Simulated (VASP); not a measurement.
A run of VASP 6.6.1 is set up as follows.

Contents of INCAR:

```
ALGO = Normal
EDIFF = 1E-6
ENCUT = 500
GGA = PS
GGA_COMPAT = F
ISIF = 2
ISMEAR = 0
LASPH = T
LCHARG = F
LREAL = F
LWAVE = F
NBANDS = 19
NELM = 120
PREC = Accurate
SIGMA = 0.1
```

File KPOINTS:

```
k-points
0
Gamma
  12 12 7
```

File POSCAR:

```
Zr
1.0
    3.3151761857      0.0000000000      0.0000000000
   -1.6575880928      2.8710267948      0.0000000000
    0.0000000000      0.0000000000      4.9483672959
Zr
2
Direct
    0.3333333333      0.6666666667      0.2500000000
    0.6666666667      0.3333333333      0.7500000000
```

Potentials or basis: VASP PAW PBE potentials, release 64 (Zr_sv).

Run with:

```bash
$ cat potpaw_PBE.64/Zr_sv/POTCAR > POTCAR
$ mpirun -np 1 vasp_std > vasp.out
```

Task: Estimate the band gap on the k mesh.

Result: Zero (bands 12 and 13 overlap by 1.20 eV).

Task: Estimate the pressure.

Result: -3.8 GPa.

Stress tensor (GPa, compression positive):
```
-5.78  0.00  0.00
 0.00 -5.78  0.00
 0.00  0.00  0.07
```

Caveat: the stress differs along the axes, from -6 to 0 GPa; the PAW data sets were made with another functional, which shifts forces and pressure a little.

Timing: the PBEsol single point behind this (2 atoms in its input) took 30 s on one MPI rank of Intel Xeon 8481C. The host was shared with other jobs.
